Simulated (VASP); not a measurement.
# SnSe2 (P1) in VASP: notebook

The runs below take SnSe2 through single point, with r2SCAN.

All numbers are computed with VASP 6.6.1; they aren't measurements. Logs are shortened: lines on timing, memory, paths and dates and some standing lists are left out, and cuts for length are marked.

## (1) The cell of the first run

The typed cell holds 3 atoms: a = 6.412 Å, b = 6.412 Å, c = 6.412 Å, α = 34.38°, β = 34.38°, γ = 34.38°.

## (2) Single point, r2SCAN

File POSCAR:

```
SnSe2
1.0
    1.8950116506      1.0940854866      6.0269119705
   -1.8950116506      1.0940854866      6.0269119705
    0.0000000000     -2.1881709732      6.0269119705
Sn Se
1 2
Direct
   -0.0103261069      0.0277517593     -0.0199956252
    0.4858579903      0.3611442452      0.4404874504
    0.1962155157      0.2636905626      0.2561214696
```

File INCAR.step1:

```
PREC = Accurate
ENCUT = 520
ISMEAR = -1
SIGMA = 0.086
LREAL = False
LASPH = True
NELM = 60
NBANDS = 20
GGA = PE
ALGO = Normal
EDIFF = 1E-4
LWAVE = True
LCHARG = False
```

File INCAR.step2:

```
PREC = Accurate
ENCUT = 520
EDIFF = 1E-6
ISMEAR = -1
SIGMA = 0.086
LREAL = False
LASPH = True
NELM = 60
ALGO = Normal
ISIF = 2
LWAVE = False
LCHARG = False
METAGGA = R2SCAN
LMIXTAU = True
NBANDS = 20
ISTART = 1
```

File KPOINTS:

```
regular mesh
0
Gamma
  4 4 4
```

Potentials or basis: VASP PAW PBE potentials, release 64 (Sn_d, Se).

Started as:

```
$ cat potpaw_PBE.64/Sn_d/POTCAR potpaw_PBE.64/Se/POTCAR > POTCAR
$ cp INCAR.step1 INCAR
$ mpirun -np 1 vasp_std > vasp.out
$ cp INCAR.step2 INCAR
$ mpirun -np 1 vasp_std > vasp.out
```

OUTCAR:

```text
PREC = Accurate
   ENCUT = 520
   EDIFF = 1E-6
   ISMEAR = -1
   LREAL = False
   LASPH = True
   NELM = 60
   ISIF = 2
   METAGGA = R2SCAN
   ISTART = 1

 ion  position               nearest neighbor table
   1  0.990  0.028  0.980-   2 2.65   3 2.68   2 2.74   3 2.78   3 2.86   2 3.06
   2  0.486  0.361  0.440-   1 2.65   1 2.74   1 3.06
   3  0.196  0.264  0.256-   1 2.68   1 2.78   1 2.86

  LATTYP: Found a trigonal (rhomboedric) cell.
 ALAT       =     6.4118452966
 COS(alpha) =     0.8253020962

  Lattice vectors:

 A1 = (   1.8950116506,   1.0940854866,   6.0269119705)
 A2 = (  -1.8950116506,   1.0940854866,   6.0269119705)
 A3 = (   0.0000000000,  -2.1881709732,   6.0269119705)

Analysis of symmetry for initial positions (statically):
=====================================================================
 Subroutine PRICEL returns:
 Original cell was already a primitive cell.

 Routine SETGRP: Setting up the symmetry group for a
 trigonal (rhombohedral) supercell.

 Subroutine GETGRP returns: Found  1 space group operations
 (whereof  1 operations were pure point group operations)
 out of a pool of 12 trial point group operations.

The static configuration has the point symmetry C_1 .

Analysis of symmetry for dynamics (positions and initial velocities):
=====================================================================
 Subroutine PRICEL returns:
 Original cell was already a primitive cell.

 Routine SETGRP: Setting up the symmetry group for a
 trigonal (rhombohedral) supercell.

 Subroutine GETGRP returns: Found  1 space group operations
 (whereof  1 operations were pure point group operations)
 out of a pool of 12 trial point group operations.

The dynamic configuration has the point symmetry C_1 .

 Subroutine INISYM returns: Found  1 space group operations
 (whereof  1 operations are pure point group operations),
 and found     1 'primitive' translations

----------------------------------------------------------------------------------------

                                     Primitive cell

  volume of cell :      74.9738

  direct lattice vectors                    reciprocal lattice vectors
     1.895011651  1.094085487  6.026911970     0.263850621  0.152334227  0.055307483
    -1.895011651  1.094085487  6.026911970    -0.263850621  0.152334227  0.055307483
     0.000000000 -2.188170973  6.026911970     0.000000000 -0.304668454  0.055307483

  length of vectors
     6.411845297  6.411845297  6.411845297     0.309647839  0.309647839  0.309647839

  position of ions in fractional coordinates (direct lattice)
     0.989673893  0.027751759  0.980004375
     0.485857990  0.361144245  0.440487450
     0.196215516  0.263690563  0.256121470

  ion indices of the primitive-cell ions
   primitive index   ion index
                 1           1
                 2           2
                 3           3

----------------------------------------------------------------------------------------

 KPOINTS: regular mesh

Automatic generation of k-mesh.
 Grid dimensions read from file:
 generate k-points for:    4    4    4

 Generating k-lattice:

  Cartesian coordinates                     Fractional coordinates (reciprocal lattice)
     0.065962655  0.038083557  0.013826871     0.250000000  0.000000000  0.000000000
    -0.065962655  0.038083557  0.013826871     0.000000000  0.250000000  0.000000000
     0.000000000 -0.076167113  0.013826871     0.000000000  0.000000000  0.250000000

  Length of vectors
     0.077411960  0.077411960  0.077411960

  Shift w.r.t. Gamma in fractional coordinates (k-lattice)
     0.000000000  0.000000000  0.000000000

 Subroutine IBZKPT returns following result:
 ===========================================

 Found     36 irreducible k-points:

 Following reciprocal coordinates:
            Coordinates               Weight
  0.000000  0.000000  0.000000      1.000000
  0.250000  0.000000  0.000000      2.000000
  0.000000  0.250000  0.000000      2.000000
  0.000000  0.000000  0.250000      2.000000
  0.500000  0.000000  0.000000      1.000000
  0.000000  0.500000  0.000000      1.000000
[... 16 lines left out ...]
  0.250000  0.250000  0.250000      2.000000
  0.500000  0.250000  0.250000      2.000000
 [... further k-points ...]
   k-points           NKPTS =     36   k-points in BZ     NKDIM =     36   number of bands    NBANDS=     20
   number of dos      NEDOS =    301   number of ions     NIONS =      3
   total plane-waves  NPLWV = 110592
   dimension x,y,z NGX =    48 NGY =   48 NGZ =   48
   dimension x,y,z NGXF=    96 NGYF=   96 NGZF=   96
   ions per type =               1   2
   NGX,Y,Z   is equivalent  to a cutoff of  12.45, 12.45, 12.45 a.u.
   NGXF,Y,Z  is equivalent  to a cutoff of  24.89, 24.89, 24.89 a.u.
 SYSTEM =  unknown system
   PREC   = accura    normal or accurate (medium, high low for compatibility)
   ISTART =      1    job   : 0-new  1-cont  2-samecut
   ICHARG =      0    charge: 1-file 2-atom 10-const
   ISPIN  =      1    spin polarized calculation?
   LNONCOLLINEAR =      F non collinear calculations
   LSORBIT =      F    spin-orbit coupling
   LASPH  =      T    aspherical Exc in radial PAW
   ENCUT  =  520.0 eV  38.22 Ry    6.18 a.u.  11.92 11.92 11.92*2*pi/ulx,y,z
   NELM   =     60;   NELMIN=  2; NELMDL=  0     # of ELM steps
   EDIFF  = 0.1E-05   stopping-criterion for ELM
   LREAL  =      F    real-space projection
   EDIFFG = 0.1E-04   stopping-criterion for IOM
   NSW    =      0    number of steps for IOM
   IBRION =     -1    ionic relax: 0-MD 1-quasi-New 2-CG
   NFREE  =      0    steps in history (QN), initial steepest desc. (CG)
   ISIF   =      2    stress and relaxation
   ISYM   =      2    0-nonsym 1-usesym 2-fastsym
   POTIM  = 0.5000    time-step for ionic-motion
   TEBEG  =    0.0;   TEEND  =   0.0 temperature during run
   PSTRESS=    0.0 pullay stress
   NELECT =      26.0000    total number of electrons
   NUPDOWN=      -1.0000    fix difference up-down
   EMIN   =  10.00;   EMAX   =-10.00  energy-range for DOS
   EFERMI =   0.00;   METHOD = LEGACY
   ISMEAR =    -1;   SIGMA  =   0.09  broadening in eV -4-tet -1-fermi 0-gaus
   EFERMI_NEDOS =   21; number of points for ismear=-14 and -15
   IALGO  =     38    algorithm
   IMIX   =      4    mixing-type and parameters
     AMIX     =   0.40;   BMIX     =  1.00
     AMIX_MAG =   1.60;   BMIX_MAG =  1.00
  volume/ion in A,a.u.               =      24.99       168.65
  Fermi-wavevector in a.u.,A,eV,Ry     =   1.150172  2.173510 17.999094  1.322896
  Thomas-Fermi vector in A             =   2.286838
   LORBIT       =      0    0 simple, 1 ext, 2 COOP (PROOUT), +10 PAW based schemes
   METAGGA = R2SCAN    functional components
   LHFCALC =     F    Hartree Fock is set to
   AEXX    =    0.0000 exact exchange contribution
   IVDW    =     0    specifies the selected vdW correction
   LEPSILON=     F    determine dielectric tensor
   LRPA    =     F    only Hartree local field effects (RPA)
 non-spin polarized calculation
  energy-cutoff  :      520.00
  volume of cell :       74.97
 maximum number of plane-waves:      2030
   NGX = 23   NGY = 23   NGZ = 23

 number of electron      26.0000001 magnetization

 Free energy of the ion-electron system (eV)
  ---------------------------------------------------
  ext. energy  EPLUGINS =         0.00000000
  ---------------------------------------------------
  free energy    TOTEN  =       -53.63686575 eV

  energy without entropy =      -53.60483299  energy(sigma->0) =      -53.62084937

 E-fermi :   5.0616     XC(G=0): -10.2972

 val. band max:        5.0525835904   @ k =   0.2500   0.2500  -0.2500
 cond. band min:       5.0840654136   @ k =  -0.0000  -0.2500   0.2500
 fundamental gap:      0.0314818232
 Fermi energy:         5.0615551278

 k-point     1 :       0.0000    0.0000    0.0000
  band No.  band energies     occupation
      1     -17.6485      2.00000
      2     -17.6399      2.00000
      3     -17.5809      2.00000
      4     -17.5670      2.00000
      5     -17.5573      2.00000
      6     -10.0306      2.00000
[... 12 lines left out ...]
     19      13.5301      0.00000
     20      13.7550      0.00000

 k-point     2 :       0.2500    0.0000    0.0000
  band No.  band energies     occupation
      1     -17.6513      2.00000
      2     -17.6211      2.00000
      3     -17.5989      2.00000
      4     -17.5795      2.00000
      5     -17.5396      2.00000
      6      -9.4155      2.00000
[... 12 lines left out ...]
     19      13.3693      0.00000
     20      14.1255      0.00000

 k-point     3 :       0.0000    0.2500    0.0000
  band No.  band energies     occupation
      1     -17.6522      2.00000
      2     -17.6145      2.00000
      3     -17.6025      2.00000
      4     -17.5713      2.00000
      5     -17.5481      2.00000
      6      -9.4716      2.00000
[... 12 lines left out ...]
     19      13.3830      0.00000
     20      13.8932      0.00000

 k-point     4 :       0.0000    0.0000    0.2500
  band No.  band energies     occupation
      1     -17.6534      2.00000
      2     -17.6189      2.00000
      3     -17.5965      2.00000
      4     -17.5837      2.00000
      5     -17.5387      2.00000
      6      -9.4291      2.00000
[... 12 lines left out ...]
     19      13.1263      0.00000
     20      13.7329      0.00000

 k-point     5 :       0.5000    0.0000    0.0000
  band No.  band energies     occupation
      1     -17.6614      2.00000
      2     -17.6262      2.00000
      3     -17.5936      2.00000
      4     -17.5851      2.00000
      5     -17.5208      2.00000
      6      -8.4538      2.00000
[... 12 lines left out ...]
     19      14.0028      0.00000
     20      16.1662      0.00000
[... 353 lines left out ...]
      6      -8.3072      2.00000
[... 12 lines left out ...]
     19      12.3464      0.00000
     20      16.9279      0.00000

 k-point    22 :       0.0000    0.5000    0.5000
  band No.  band energies     occupation
      1     -17.6615      2.00000
      2     -17.6262      2.00000
      3     -17.5936      2.00000
      4     -17.5850      2.00000
      5     -17.5207      2.00000
      6      -8.4462      2.00000
[... 12 lines left out ...]
     19      12.8892      0.00000
     20      16.5565      0.00000

 k-point    23 :       0.2500    0.2500    0.2500
  band No.  band energies     occupation
      1     -17.6484      2.00000
      2     -17.6399      2.00000
      3     -17.5809      2.00000
      4     -17.5670      2.00000
      5     -17.5572      2.00000
      6      -9.8528      2.00000
[... 12 lines left out ...]
     19      13.7041      0.00000
     20      14.0108      0.00000

 k-point    24 :       0.5000    0.2500    0.2500
  band No.  band energies     occupation
      1     -17.6514      2.00000
      2     -17.6211      2.00000
      3     -17.5991      2.00000
      4     -17.5795      2.00000
      5     -17.5395      2.00000
      6      -9.1474      2.00000
[... 12 lines left out ...]
     19      13.3032      0.00000
     20      14.3601      0.00000

 [... further k-points ...]

------------------------ aborting loop because EDIFF is reached ----------------------------------------

  FORCE on cell =-STRESS in cart. coord.  units (eV):
  Direction    XX          YY          ZZ          XY          YZ          ZX
  --------------------------------------------------------------------------------------
  -------------------------------------------------------------------------------------
  Total        1.2998323      1.4200334      0.2871210      0.3606163     -0.4720470      0.8611653
  in kB       27.7772136     30.3458925      6.1357300      7.7063130    -10.0875714     18.4029688
  external PRESSURE =      21.4196120 kB  Pullay stress =       0.0000000 kB

 VOLUME and BASIS-vectors are now :
 -----------------------------------------------------------------------------
  energy-cutoff  :      520.00
  volume of cell :       74.97
      direct lattice vectors                 reciprocal lattice vectors
     1.895011651  1.094085487  6.026911970     0.263850621  0.152334227  0.055307483
    -1.895011651  1.094085487  6.026911970    -0.263850621  0.152334227  0.055307483
     0.000000000 -2.188170973  6.026911970     0.000000000 -0.304668454  0.055307483

 POSITION                                       TOTAL-FORCE (eV/Angst)
 -----------------------------------------------------------------------------------
      1.82285     -1.03127     12.03833         0.374284     -0.313550      0.009468
      0.23633     -0.03717      7.75959        -0.151147     -0.099036     -0.246284
     -0.12787     -0.05726      4.31543        -0.223137      0.412586      0.236815
 -----------------------------------------------------------------------------------
    total drift:                                0.000007     -0.000010      0.001636

  FREE ENERGIE OF THE ION-ELECTRON SYSTEM (eV)
  ---------------------------------------------------
  free  energy   TOTEN  =       -53.6368657516 eV

  energy  without entropy=      -53.6048329879  energy(sigma->0) =      -53.62084937
```

Run time: 14 min. Hardware: 1 thread of Intel Xeon 8259CL, shared host; peak memory 0.36 GiB.

What came out:

```yaml
Free_energy: -53.6369 eV
Pressure: 2.1 GPa
Largest_force: 0.525 eV/Å
Band_gap_on_the_k_mesh: zero (bands 13 and 14 overlap by 0.10 eV)
```

Forces on the atoms (eV/Å):
```
Sn   0.374 -0.314  0.009
Se  -0.151 -0.099 -0.246
Se  -0.223  0.413  0.237
```

Levels at points of the mesh, in eV from the Fermi level:
| k point | band 10 | band 11 | band 12 | band 13 | band 14 | band 15 | band 16 | band 17 |
| --- | --- | --- | --- | --- | --- | --- | --- | --- |
| (0.00, 0.00, 0.00) | -1.23 | -1.05 | -0.73 | -0.36 | -0.04 | 3.73 | 4.27 | 4.82 |
| (0.50, 0.00, 0.00) | -4.12 | -2.64 | -2.27 | -1.63 | 0.74 | 2.45 | 4.05 | 5.78 |
| (0.00, 0.50, 0.00) | -3.75 | -2.73 | -1.86 | -0.93 | -0.04 | 1.55 | 3.98 | 5.80 |
| (0.00, 0.00, 0.50) | -4.14 | -2.58 | -1.71 | -1.36 | 0.56 | 2.19 | 3.67 | 6.32 |
| (0.50, 0.50, 0.00) | -3.79 | -2.89 | -2.11 | -0.92 | 0.82 | 2.89 | 3.96 | 4.66 |
| (0.50, 0.00, 0.50) | -3.96 | -3.19 | -2.43 | -0.90 | 0.89 | 2.90 | 3.55 | 4.39 |
| (0.00, 0.50, 0.50) | -3.68 | -3.01 | -1.43 | -0.80 | 0.43 | 2.31 | 4.29 | 4.36 |
| (0.50, 0.50, 0.50) | -1.87 | -1.24 | -0.40 | -0.29 | 1.71 | 3.57 | 3.93 | 4.32 |

Caveat: the k points lie up to 0.49 Å⁻¹ apart; the atoms stand as in a frame of molecular dynamics; semilocal functionals underestimate gaps, and a narrow one can read as zero; the PAW data sets were made with another functional, which shifts forces and pressure a little; spin-orbit coupling is left out, which moves the levels of the heavy elements.

(Part 1 of 2 ends here.)

The gap in the log of VASP goes by the Fermi energy; the results here count the filled bands.